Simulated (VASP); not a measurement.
# Zr3SiW: relaxation of cell and atoms with PBE

Zr3SiW:

```xyz
5
Lattice="4.2235 0.0000 0.0000 0.0000 4.2235 0.0000 0.0000 0.0000 4.2235" Properties=species:S:1:pos:R:3 pbc="T T T"
Zr    0.0000    2.1117    2.1117
Zr    2.1117    2.1117    0.0000
Zr    2.1117    0.0000    2.1117
Si    0.0000    0.0000    0.0000
W     2.1117    2.1117    2.1117
```

The cell was generated, and may not be a known phase.

```
Program                : VASP 6.6.1
Task                   : relaxation of cell and atoms
Functional             : PBE
Potentials or basis    : VASP PAW PBE potentials, release 64 (Zr_sv, Si, W_sv)
Cutoff                 : 500 eV
k mesh                 : 4 × 4 × 4
Occupations            : gaussian, width 0.1 eV
Spin                   : no spin polarisation
Dipole correction      : no
Second try             : not_converged
Further INCAR settings : ALGO = All; EDIFF = 1e-07; IBRION = 2; EDIFFG = -0.04; NSW = 90; ISIF = 3
```

```yaml
Relaxed_volume: 25.06 Å³/atom
Relaxed_cell: a = 5.004 Å, b = 5.004 Å, c = 5.004 Å, α = 90.00°, β = 90.00°, γ = 90.00°
Space_group_after_relaxing_to_0.1_Å: Pm-3m (No. 221)
Energy_gained_by_relaxing: 2419.9 meV/atom
Ionic_steps: 6
Pressure_after_relaxing: -0.1 GPa
Band_gap_on_the_k_mesh: zero (bands 27 and 28 overlap by 0.93 eV)
```

The path:
```csv
step,energy change (eV),largest force (eV/Å),pressure (GPa),volume (Å³)
1,0.0000,0.0000,127.31,75.34
2,2.2046,0.0000,-16.35,295.79
3,-11.6471,0.0000,-7.67,141.72
4,-11.9647,0.0000,-4.77,133.65
5,-12.0932,0.0000,1.21,123.41
6,-12.0996,0.0000,-0.11,125.31
```

Final structure:
```
CELL_PARAMETERS angstrom
5.00420 0.00000 0.00000
0.00000 5.00420 0.00000
0.00000 0.00000 5.00420
ATOMIC_POSITIONS crystal
Zr 0.00000 0.50000 0.50000
Zr 0.50000 0.50000 0.00000
Zr 0.50000 0.00000 0.50000
Si 0.00000 0.00000 0.00000
W 0.50000 0.50000 0.50000
```

Levels at points of the mesh, in eV from the Fermi level:
```tsv
k point	band 23	band 24	band 25	band 26	band 27	band 28	band 29	band 30	band 31	band 32
(0.00, 0.00, 0.00)	-2.99	-1.00	-1.00	-0.46	-0.46	-0.46	0.80	1.56	1.56	1.56
(0.50, 0.00, 0.00)	-2.42	-0.17	-0.14	-0.14	0.01	0.06	0.06	0.39	1.08	1.71
(0.50, 0.50, 0.00)	-1.54	-0.80	-0.69	-0.57	-0.25	-0.25	0.54	1.45	1.45	1.80
(0.50, 0.50, 0.50)	-1.99	-0.53	0.47	0.47	0.47	0.48	0.48	0.48	0.94	0.94
```

It took 7.1 min on 4 MPI ranks on AMD EPYC 7R43 64-Core Processor (Zen 3) (shared host), peak memory 0.16 GiB a rank.

Caveat: the k points lie up to 0.31 Å⁻¹ apart in the final cell, too coarse for converged energies and pressures of a metal; the volume moved by over 15 % at a fixed basis, so the end points are rough; spin-orbit coupling is left out, which moves the levels of the heavy elements.
